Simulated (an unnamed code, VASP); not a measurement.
## One calculation of HgS, two programs

```xyz
2
Lattice="0.0000 2.9652 2.9652 2.9652 0.0000 2.9652 2.9652 2.9652 0.0000" Properties=species:S:1:pos:R:3 pbc="T T T"
Hg    0.0000    0.0000    0.0000
S     1.4826    1.4826    1.4826
```

Alike in both runs: task single point; functional PBE0; k mesh 6 × 6 × 6; no spin polarisation.

```csv
,VASP,unnamed code
version,VASP 6.6.1,unnamed code
potentials or method,"VASP PAW PBE potentials, release 64 (Hg, S)","plane waves, PAW"
plane-wave cutoff (eV),400,420
occupations,"gaussian, width 0.01 eV",fixed
valence electrons in the cell,18,26
```

The unnamed code gave:

```
gap on the k mesh at the Fermi level (eV) : 0.95
pressure (GPa)                            : -0.3
```

Question: Estimate VASP's values.

Answer: gap on the k mesh at the Fermi level (eV): 0.99; pressure (GPa): -0.2.

VASP's potentials hold 18 valence electrons a cell and the unnamed code's 26, so a difference there can come from the potentials and not from the codes. The unnamed code's warnings: little group invariance lost, stress exchange threshold loose, stress scf threshold loose.

Spin-orbit coupling is off throughout.

Run times:

|  | VASP | unnamed code |
| --- | --- | --- |
| wall time | not given | 32 s |
| run on | 1 core | 4 threads |
| processor | Intel Xeon Platinum 8259CL (Skylake/Cascade Lake) | Arm Neoverse V1 |
| launch command | `mpirun -np 1 vasp_std > vasp.out` | `dft run input.yaml --threads 4 --pin off --max-ram 7372MiB --backend cpu --events-out ev --progress --plain --runs-dir out` |

Each run was timed once on a host shared with other jobs, which can slow it. A run may also have computed things that aren't shown. The unnamed code was a development build.
